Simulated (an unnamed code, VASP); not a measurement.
Two plane-wave programs on TaAs

Contents of INCAR:

```
SYSTEM = TaAs
PREC = Accurate
ENCUT = 600
EDIFF = 1E-6
ISMEAR = 0
SIGMA = 0.05
LREAL = .FALSE.
LASPH = .TRUE.
NELM = 80
ALGO = Normal
ISIF = 3
LWAVE = .FALSE.
LCHARG = .FALSE.
IBRION = 2
NSW = 50
EDIFFG = -0.01
```

KPOINTS

```
regular mesh
0
G
  16 16 16
  0 0 0
```

The input POSCAR:

```
TaAs
1.0
   -1.7024917476      1.7024917476      5.7554287865
    1.7024917476     -1.7024917476      5.7554287865
    1.7024917476      1.7024917476     -5.7554287865
Ta As
2 2
Direct
    0.5002991926      1.0002991926      0.5000000000
    0.7502991926      0.7502991926      0.0000000000
    0.0823002274      0.5823002274      0.5000000000
    0.3323002274      0.3323002274      0.0000000000
```

Input for the unnamed code:

```yaml
crystal:
  lattice:
    - [-1.7024917476, 1.7024917476, 5.7554287865]
    - [1.7024917476, -1.7024917476, 5.7554287865]
    - [1.7024917476, 1.7024917476, -5.7554287865]
  atoms:
    - { symbol: Ta, position: [0.5002991926, 1.0002991926, 0.5] }
    - { symbol: Ta, position: [0.7502991926, 0.7502991926, 0.0] }
    - { symbol: As, position: [0.0823002274, 0.5823002274, 0.5] }
    - { symbol: As, position: [0.3323002274, 0.3323002274, 0.0] }
basis:
  ecutwfc: 420
  ecutrho_ratio: 4
kpoints:
  mp_grid: { grid: [16, 16, 16] }
hamiltonian:
  xc: lda
scf:
  occupations: { method: gaussian, width: 0.05 }
output:
  forces: true
  stress: true
  eigenvalues: true
relax:
  f_tol: 0.01
  max_steps: 30
  cell: { stress_tol: 0.05 }
```

Alike in both runs: task relaxation of cell and atoms; functional LDA; k mesh 16 × 16 × 16; occupations gaussian, width 0.05 eV; no spin polarisation.

|  | VASP | unnamed code |
| --- | --- | --- |
| version | VASP 6.6.1 | unnamed code |
| potentials or method | VASP PAW LDA potentials, release 64 (Ta_pv, As) | scalar-relativistic, plane waves, PAW |
| plane-wave cutoff (eV) | 600 | 420 |
| valence electrons in the cell | 32 | 56 |

VASP gave:

- gap on the k mesh at the Fermi level, each at its own relaxed structure (eV): none
- relaxed volume (Å³/atom): 16.78
- relaxed length of the cell vector where the two differ most in proportion (Å): 6.250

**Question.** What did the unnamed code give for the same quantities?

**Answer.** gap on the k mesh at the Fermi level, each at its own relaxed structure (eV): none; relaxed volume (Å³/atom): 16.68; relaxed length of the cell vector where the two differ most in proportion (Å): 6.239.

LDA's correlation is that of Perdew and Zunger in VASP and of Perdew and Wang (1992) in the unnamed code. A gap of «none» marks a metal or a gap that the smearing closes. VASP's potentials hold 32 valence electrons a cell and the unnamed code's 56, so a difference there can come from the potentials and not from the codes.

Spin-orbit coupling is off throughout.

Cost of the runs:

|  | unnamed code | VASP |
| --- | --- | --- |
| wall time | 96 s | not given |
| run on | 2 threads | 1 core |
| processor | Intel Xeon Platinum 8259CL (Skylake/Cascade Lake) | AMD EPYC 9R45 (Zen 5) |
| launch command | `dft run input.yaml --threads 2 --pin off --max-ram 5120MiB --backend cpu --events-out ev --progress --plain --runs-dir out` | `mpirun -np 1 vasp_std > vasp.out` |

Each time is that of a single run on a shared host, so it is rough. The unnamed code's time covers its whole relaxation, of 2 steps. The unnamed code was a development build. These times show the scale of the cost.
